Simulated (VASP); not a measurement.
# InSb (Imm2) in VASP: a series of runs, part 2 of 2

VASP 6.6.1. The steps go on from the part before.

**3. Single point, PBE (strained cell)**

The input, INCAR:

```
SYSTEM = InSb
PREC = Accurate
ENCUT = 500
EDIFF = 1E-6
ISMEAR = 0
SIGMA = 0.1
LREAL = .False.
LASPH = .True.
NELM = 120
ALGO = Normal
ISIF = 2
LWAVE = .False.
LCHARG = .False.
GGA = PE
NBANDS = 16
GGA_COMPAT = .False.
```

The input, KPOINTS:

```
Automatic mesh
0
Gamma
  10 10 10
  0 0 0
```

The input, POSCAR:

```
InSb
1.0
   -0.0267514874      3.3239011026      3.3506525900
    3.3239011026     -0.0267514874      3.3506525900
    3.2971496152      3.2971496152      0.0000000000
In Sb
1 1
Direct
   -0.0012090847     -0.0012090847      0.0012090847
    0.2512090847      0.2512090847      0.2487909153
```

Potentials or basis: VASP PAW PBE potentials, release 64 (In_d, Sb).

The run is started by

```console
$ cat potpaw_PBE.64/In_d/POTCAR potpaw_PBE.64/Sb/POTCAR > POTCAR
$ mpirun -np 1 vasp_std > vasp.out
```

OUTCAR:

```text
SYSTEM = InSb
   PREC = Accurate
   ENCUT = 500
   EDIFF = 1E-6
   ISMEAR = 0
   LREAL = .False.
   LASPH = .True.
   NELM = 120
   ISIF = 2
   GGA = PE

 ion  position               nearest neighbor table
   1  0.999  0.999  0.001-   2 2.88   2 2.88   2 2.89   2 2.89
   2  0.251  0.251  0.249-   1 2.88   1 2.88   1 2.89   1 2.89

  LATTYP: Found a body centered orthorhombic cell.
 ALAT       =     4.6628737030
 B/A-ratio  =     1.0162270388
 C/A-ratio  =     1.4371620607

  Lattice vectors:

 A1 = (   0.0267514874,  -3.3239011026,  -3.3506525900)
 A2 = (  -0.0267514874,   3.3239011026,  -3.3506525900)
 A3 = (   3.3239011026,  -0.0267514874,   3.3506525900)

Analysis of symmetry for initial positions (statically):
=====================================================================
 Subroutine PRICEL returns:
 Original cell was already a primitive cell.

 Routine SETGRP: Setting up the symmetry group for a
 body centered orthorhombic supercell.

 Subroutine GETGRP returns: Found  4 space group operations
 (whereof  4 operations were pure point group operations)
 out of a pool of  8 trial point group operations.

The static configuration has the point symmetry C_2v.

Analysis of symmetry for dynamics (positions and initial velocities):
=====================================================================
 Subroutine PRICEL returns:
 Original cell was already a primitive cell.

 Routine SETGRP: Setting up the symmetry group for a
 body centered orthorhombic supercell.

 Subroutine GETGRP returns: Found  4 space group operations
 (whereof  4 operations were pure point group operations)
 out of a pool of  8 trial point group operations.

The dynamic configuration has the point symmetry C_2v.

 Subroutine INISYM returns: Found  4 space group operations
 (whereof  4 operations are pure point group operations),
 and found     1 'primitive' translations

[... 112 lines left out ...]
   IMIX   =      4    mixing-type and parameters
     AMIX     =   0.40;   BMIX     =  1.00
     AMIX_MAG =   1.60;   BMIX_MAG =  1.00
  volume/ion in A,a.u.               =      37.02       249.80
  Fermi-wavevector in a.u.,A,eV,Ry     =   1.021778  1.930880 14.204892  1.044030
  Thomas-Fermi vector in A             =   2.155421
   LORBIT       =      0    0 simple, 1 ext, 2 COOP (PROOUT), +10 PAW based schemes
   GGA     = PE    functional components
   LHFCALC =     F    Hartree Fock is set to
   AEXX    =    0.0000 exact exchange contribution
   IVDW    =     0    specifies the selected vdW correction
   LEPSILON=     F    determine dielectric tensor
   LRPA    =     F    only Hartree local field effects (RPA)
 non-spin polarized calculation
 Gauss-broadening in eV      SIGMA  =   0.10
  energy-cutoff  :      500.00
  volume of cell :       74.03
 maximum number of plane-waves:      1903
   NGX = 17   NGY = 17   NGZ = 17

 number of electron      18.0000005 magnetization

 Free energy of the ion-electron system (eV)
  ---------------------------------------------------
  ext. energy  EPLUGINS =         0.00000000
  ---------------------------------------------------
  free energy    TOTEN  =        -6.94906346 eV

  energy without entropy =       -6.94886276  energy(sigma->0) =       -6.94896311

 E-fermi :   4.3077     XC(G=0):  -8.3262

 val. band max:        4.2227904451   @ k =   0.0000   0.0000   0.0000
 cond. band min:       4.3082644160   @ k =   0.0000   0.0000   0.0000
 fundamental gap:      0.0854739709
 Fermi energy:         4.3076645864

 k-point     1 :       0.0000    0.0000    0.0000
  band No.  band energies     occupation
      1     -10.2004      2.00000
      2     -10.1991      2.00000
      3     -10.1981      2.00000
      4     -10.1363      2.00000
      5     -10.1349      2.00000
      6      -5.9614      2.00000
[... 433 lines left out ...]
      3     -10.1741      2.00000
      4     -10.1437      2.00000
      5     -10.1313      2.00000
      6      -4.7929      2.00000
[... 8 lines left out ...]
     15      13.6745      0.00000
     16      13.9097      0.00000

 [... further k-points ...]

------------------------ aborting loop because EDIFF is reached ----------------------------------------

  FORCE on cell =-STRESS in cart. coord.  units (eV):
  Direction    XX          YY          ZZ          XY          YZ          ZX
  --------------------------------------------------------------------------------------
  -------------------------------------------------------------------------------------
  Total       -0.2027191     -0.2027191     -0.3022526      0.1879126      0.0000000      0.0000000
  in kB       -4.3871027     -4.3871027     -6.5411358      4.0666704      0.0000000      0.0000000
  external PRESSURE =      -5.1051137 kB  Pullay stress =       0.0000000 kB

 VOLUME and BASIS-vectors are now :
 -----------------------------------------------------------------------------
  energy-cutoff  :      500.00
  volume of cell :       74.03
      direct lattice vectors                 reciprocal lattice vectors
    -0.026751487  3.323901103  3.350652590    -0.149224662  0.149224662  0.149224662
     3.323901103 -0.026751487  3.350652590     0.149224662 -0.149224662  0.149224662
     3.297149615  3.297149615  0.000000000     0.151646136  0.151646136 -0.149224662

 POSITION                                       TOTAL-FORCE (eV/Angst)
 -----------------------------------------------------------------------------------
      3.29715      3.29715      6.69320         0.000000      0.000000     -0.000206
      1.64857      1.64857      1.68343        -0.000000     -0.000000      0.000206
 -----------------------------------------------------------------------------------
    total drift:                                0.000000      0.000000     -0.001037

  FREE ENERGIE OF THE ION-ELECTRON SYSTEM (eV)
  ---------------------------------------------------
  free  energy   TOTEN  =        -6.9490634590 eV

  energy  without entropy=       -6.9488627587  energy(sigma->0) =       -6.94896311
```

Run time: 3.4 min. Hardware: 1 thread of Intel Xeon 8259CL, shared host; peak memory 0.35 GiB.

What came out:

| Quantity | Value |
| --- | --- |
| Free energy | -6.9491 eV |
| Pressure | -0.5 GPa |
| Band gap on the k mesh | 0.09 eV |

Levels at points of the mesh, in eV from the valence-band top:
```
           k point  band 7  band 8  band 9  band 10  band 11  band 12
(0.00, 0.00, 0.00)   -0.65   -0.01    0.00     0.09     2.93     3.01
(0.50, 0.00, 0.00)   -5.23   -0.88   -0.79     0.48     3.82     3.87
(0.50, 0.50, 0.00)   -5.57   -2.01   -1.88     1.37     1.59     7.64
(0.00, 0.00, 0.50)   -5.21   -0.89   -0.88     0.36     3.78     3.80
(0.50, 0.00, 0.50)   -5.53   -1.98   -1.98     1.37     1.50     7.65
```

Caveat: the cell differs from its parent crystal (strained cell); semilocal functionals underestimate gaps, and a narrow one can read as zero; spin-orbit coupling is left out, which moves the levels of the heavy elements. A k mesh can miss the band edges.

**4. Single point, PBE**

The input, INCAR:

```
SYSTEM = InSb
PREC     = Accurate       ! precision mode
ENCUT    = 500            ! plane-wave cutoff, eV
EDIFF    = 1E-6           ! SCF threshold, eV
ISMEAR   = 0              ! smearing method
SIGMA    = 0.01           ! smearing width, eV
LREAL    = .False.        ! projectors in reciprocal space
LASPH    = .True.         ! aspherical terms in the spheres
NELM     = 120            ! most SCF steps
ALGO     = Normal         ! electronic algorithm
ISIF     = 2              ! what is computed and relaxed
LWAVE    = .False.        ! write WAVECAR
LCHARG   = .False.        ! write CHGCAR
GGA      = PE             ! functional
NBANDS   = 16             ! bands
GGA_COMPAT= .False.
```

KPOINTS is that of step 3.

POSCAR is that of step 3.

Potentials or basis: VASP PAW PBE potentials, release 64 (In_d, Sb).

The run is started by

```console
$ cat potpaw_PBE.64/In_d/POTCAR potpaw_PBE.64/Sb/POTCAR > POTCAR
$ mpirun -np 1 vasp_std > vasp.out
```

OUTCAR:

```text
SYSTEM = InSb
   PREC = Accurate
   ENCUT = 500
   EDIFF = 1E-6
   ISMEAR = 0
   LREAL = .False.
   LASPH = .True.
   NELM = 120
   ISIF = 2
   GGA = PE

 ion  position               nearest neighbor table
   1  0.999  0.999  0.001-   2 2.88   2 2.88   2 2.89   2 2.89
   2  0.251  0.251  0.249-   1 2.88   1 2.88   1 2.89   1 2.89

  LATTYP: Found a body centered orthorhombic cell.
 ALAT       =     4.6628737030
 B/A-ratio  =     1.0162270388
 C/A-ratio  =     1.4371620607

  Lattice vectors:

 A1 = (   0.0267514874,  -3.3239011026,  -3.3506525900)
 A2 = (  -0.0267514874,   3.3239011026,  -3.3506525900)
 A3 = (   3.3239011026,  -0.0267514874,   3.3506525900)

Analysis of symmetry for initial positions (statically):
=====================================================================
 Subroutine PRICEL returns:
 Original cell was already a primitive cell.

 Routine SETGRP: Setting up the symmetry group for a
 body centered orthorhombic supercell.

 Subroutine GETGRP returns: Found  4 space group operations
 (whereof  4 operations were pure point group operations)
 out of a pool of  8 trial point group operations.

The static configuration has the point symmetry C_2v.

Analysis of symmetry for dynamics (positions and initial velocities):
=====================================================================
 Subroutine PRICEL returns:
 Original cell was already a primitive cell.

 Routine SETGRP: Setting up the symmetry group for a
 body centered orthorhombic supercell.

 Subroutine GETGRP returns: Found  4 space group operations
 (whereof  4 operations were pure point group operations)
 out of a pool of  8 trial point group operations.

The dynamic configuration has the point symmetry C_2v.

 Subroutine INISYM returns: Found  4 space group operations
 (whereof  4 operations are pure point group operations),
 and found     1 'primitive' translations

[... 112 lines left out ...]
   IMIX   =      4    mixing-type and parameters
     AMIX     =   0.40;   BMIX     =  1.00
     AMIX_MAG =   1.60;   BMIX_MAG =  1.00
  volume/ion in A,a.u.               =      37.02       249.80
  Fermi-wavevector in a.u.,A,eV,Ry     =   1.021778  1.930880 14.204892  1.044030
  Thomas-Fermi vector in A             =   2.155421
   LORBIT       =      0    0 simple, 1 ext, 2 COOP (PROOUT), +10 PAW based schemes
   GGA     = PE    functional components
   LHFCALC =     F    Hartree Fock is set to
   AEXX    =    0.0000 exact exchange contribution
   IVDW    =     0    specifies the selected vdW correction
   LEPSILON=     F    determine dielectric tensor
   LRPA    =     F    only Hartree local field effects (RPA)
 non-spin polarized calculation
 Gauss-broadening in eV      SIGMA  =   0.01
  energy-cutoff  :      500.00
  volume of cell :       74.03
 maximum number of plane-waves:      1903
   NGX = 17   NGY = 17   NGZ = 17

 number of electron      18.0000005 magnetization

 Free energy of the ion-electron system (eV)
  ---------------------------------------------------
  ext. energy  EPLUGINS =         0.00000000
  ---------------------------------------------------
  free energy    TOTEN  =        -6.94897753 eV

  energy without entropy =       -6.94897753  energy(sigma->0) =       -6.94897753

 E-fermi :   4.2651     XC(G=0):  -8.3262

 val. band max:        4.2228611084   @ k =   0.0000   0.0000   0.0000
 cond. band min:       4.3080175748   @ k =   0.0000   0.0000   0.0000
 fundamental gap:      0.0851564663
 Fermi energy:         4.2651393139

 k-point     1 :       0.0000    0.0000    0.0000
  band No.  band energies     occupation
      1     -10.2003      2.00000
      2     -10.1992      2.00000
      3     -10.1981      2.00000
      4     -10.1363      2.00000
      5     -10.1349      2.00000
      6      -5.9614      2.00000
[... 433 lines left out ...]
      3     -10.1740      2.00000
      4     -10.1437      2.00000
      5     -10.1313      2.00000
      6      -4.7929      2.00000
[... 8 lines left out ...]
     15      13.6744      0.00000
     16      13.9097      0.00000

 [... further k-points ...]

------------------------ aborting loop because EDIFF is reached ----------------------------------------

  FORCE on cell =-STRESS in cart. coord.  units (eV):
  Direction    XX          YY          ZZ          XY          YZ          ZX
  --------------------------------------------------------------------------------------
  -------------------------------------------------------------------------------------
  Total       -0.2036235     -0.2036235     -0.3011795      0.1872696      0.0000000      0.0000000
  in kB       -4.4066758     -4.4066758     -6.5179133      4.0527551      0.0000000      0.0000000
  external PRESSURE =      -5.1104217 kB  Pullay stress =       0.0000000 kB

 VOLUME and BASIS-vectors are now :
 -----------------------------------------------------------------------------
  energy-cutoff  :      500.00
  volume of cell :       74.03
      direct lattice vectors                 reciprocal lattice vectors
    -0.026751487  3.323901103  3.350652590    -0.149224662  0.149224662  0.149224662
     3.323901103 -0.026751487  3.350652590     0.149224662 -0.149224662  0.149224662
     3.297149615  3.297149615  0.000000000     0.151646136  0.151646136 -0.149224662

 POSITION                                       TOTAL-FORCE (eV/Angst)
 -----------------------------------------------------------------------------------
      3.29715      3.29715      6.69320         0.000000      0.000000     -0.001616
      1.64857      1.64857      1.68343        -0.000000     -0.000000      0.001616
 -----------------------------------------------------------------------------------
    total drift:                                0.000000      0.000000     -0.001037

  FREE ENERGIE OF THE ION-ELECTRON SYSTEM (eV)
  ---------------------------------------------------
  free  energy   TOTEN  =        -6.9489775342 eV

  energy  without entropy=       -6.9489775342  energy(sigma->0) =       -6.94897753
```

OSZICAR:

```text
N       E                     dE             d eps       ncg     rms          rms(c)
DAV:   1     0.112319760889E+03    0.11232E+03   -0.76837E+03  5480   0.106E+03
DAV:   2     0.306053318952E+00   -0.11201E+03   -0.10856E+03  6136   0.272E+02
DAV:   3    -0.682798284934E+01   -0.71340E+01   -0.71115E+01  6904   0.719E+01
DAV:   4    -0.703236540761E+01   -0.20438E+00   -0.20435E+00  6816   0.143E+01
DAV:   5    -0.704374246286E+01   -0.11377E-01   -0.11377E-01  8344   0.274E+00    0.363E+00
DAV:   6    -0.695629757194E+01    0.87445E-01   -0.14975E-01  7896   0.550E+00    0.211E+00
DAV:   7    -0.694698913430E+01    0.93084E-02   -0.59035E-02  7208   0.212E+00    0.580E-01
DAV:   8    -0.694821035545E+01   -0.12212E-02   -0.68768E-03  7192   0.903E-01    0.206E-01
DAV:   9    -0.694886991811E+01   -0.65956E-03   -0.88951E-04  6696   0.254E-01    0.682E-02
DAV:  10    -0.694892897926E+01   -0.59061E-04   -0.49951E-05  7496   0.454E-02    0.302E-02
DAV:  11    -0.694897551973E+01   -0.46540E-04   -0.83456E-05  6264   0.540E-02    0.214E-02
DAV:  12    -0.694897662980E+01   -0.11101E-05   -0.12166E-06  6520   0.707E-03    0.727E-03
DAV:  13    -0.694897753421E+01   -0.90441E-06   -0.16676E-06  6384   0.708E-03
   1 F= -.69489775E+01 E0= -.69489775E+01  d E =-.155869E-12
```

Wall time 3 min (1 thread of Intel Xeon 8259CL, shared host); peak memory 0.35 GiB.

What came out:

- Free energy: -6.9490 eV
- Pressure: -0.5 GPa
- Band gap on the k mesh: 0.09 eV

Caveat: semilocal functionals underestimate gaps, and a narrow one can read as zero; spin-orbit coupling is left out, which moves the levels of the heavy elements. A k mesh can miss the band edges.
